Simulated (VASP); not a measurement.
MnCuO2: electric field gradients with PBEsol+U

MnCuO2:

```
CELL_PARAMETERS angstrom
2.78762 -1.44638 0.00000
2.78762 1.44638 0.00000
-1.41822 0.00000 5.70080
ATOMIC_POSITIONS crystal
Mn 0.00000 0.00000 0.00000
Cu 0.50000 0.50000 0.50000
O 0.59504 0.59504 0.82003
O 0.40496 0.40496 0.17997
```

```json
{
  "Program": "VASP 6.6.1",
  "Task": "electric field gradients",
  "Functional": "PBEsol",
  "Potentials or basis": "VASP PAW PBE potentials, release 64 (Mn_pv, Cu, O)",
  "Cutoff": "520 eV",
  "k mesh": "9 × 9 × 4",
  "Occupations": "fermi-dirac, width 0.02 eV",
  "Spin": "collinear spin, ferromagnetic start",
  "Starting moments": "[5.0, 1.0, 0.0, 0.0] μB",
  "Hubbard terms": "Mn d U = 2.0 eV, Cu d U = 2.0 eV",
  "Dipole correction": "no",
  "Further INCAR settings": "ALGO = Normal; EDIFF = 1e-08; NBANDS = 30"
}
```

```json
{
  "Pressure": "-0.9 GPa",
  "Largest force": "0.091 eV/Å",
  "Band gap on the k mesh": "0.21 eV (least direct gap 0.93 eV)",
  "Net moment": "4.00 μB per cell",
  "Site moments": "Mn +3.78; Cu +0.01; O +0.03 μB",
  "Largest electric field gradient by atom": "Mn +24.1; Cu -75.4; O -31.7 V/Å²",
  "Valence electrons inside the program's atomic spheres": "Mn 11.51; Cu 10.03; O 5.02"
}
```

Forces on the atoms (eV/Å):
```
Mn   0.000  0.000  0.000
Cu   0.000  0.000  0.000
O   -0.002  0.000 -0.091
O    0.002  0.000  0.091
```

Stress tensor (GPa, compression positive):
```
-0.42  0.00  0.07
 0.00 -0.13  0.00
 0.07  0.00 -2.25
```

Levels at points of the mesh, in eV from the valence-band top:
Spin up:
| k point | band 17 | band 18 | band 19 | band 20 | band 21 | band 22 | band 23 | band 24 |
| --- | --- | --- | --- | --- | --- | --- | --- | --- |
| (0.00, 0.00, 0.00) | -2.76 | -2.53 | -2.47 | 0.00 | 1.51 | 1.72 | 5.72 | 7.49 |
| (0.00, 0.00, 0.50) | -2.52 | -1.51 | -1.45 | -0.48 | 1.21 | 3.16 | 4.32 | 7.51 |
Spin down:
```
           k point  band 14  band 15  band 16  band 17  band 18  band 19
(0.00, 0.00, 0.00)    -2.52    -2.30    -2.25     0.93     1.69     1.80
(0.00, 0.00, 0.50)    -2.52    -1.53    -1.39     1.40     1.68     2.05
```

Electric field gradients, principal values (V/Å²):
```tsv
atom	least	middle	greatest (by size)
1 Mn	-8.870	-15.233	24.103
2 Cu	31.701	43.680	-75.381
3 O	0.707	30.946	-31.653
4 O	0.707	30.946	-31.653
```

Eigenvalues of the final occupation matrices:
```csv
site,spin,trace,eigenvalues
site 1 d,1,4.31,0.50 0.95 0.95 0.96 0.97
site 1 d,2,0.60,0.05 0.06 0.07 0.14 0.28
site 2 d,1,4.64,0.85 0.94 0.94 0.95 0.96
site 2 d,2,4.66,0.84 0.94 0.95 0.96 0.96
```

It took 3.7 min on 1 thread of Intel(R) Xeon(R) Platinum 8488C (Sapphire Rapids), on a shared host, peak memory 0.33 GiB.

Caveat: without QUAD_EFG the Cq values of the log hold for a quadrupole moment of 1 mb, not for the nuclei; the PAW data sets were made with another functional, which shifts forces and pressure a little. The state reached can hang on the start; a lower one may exist.
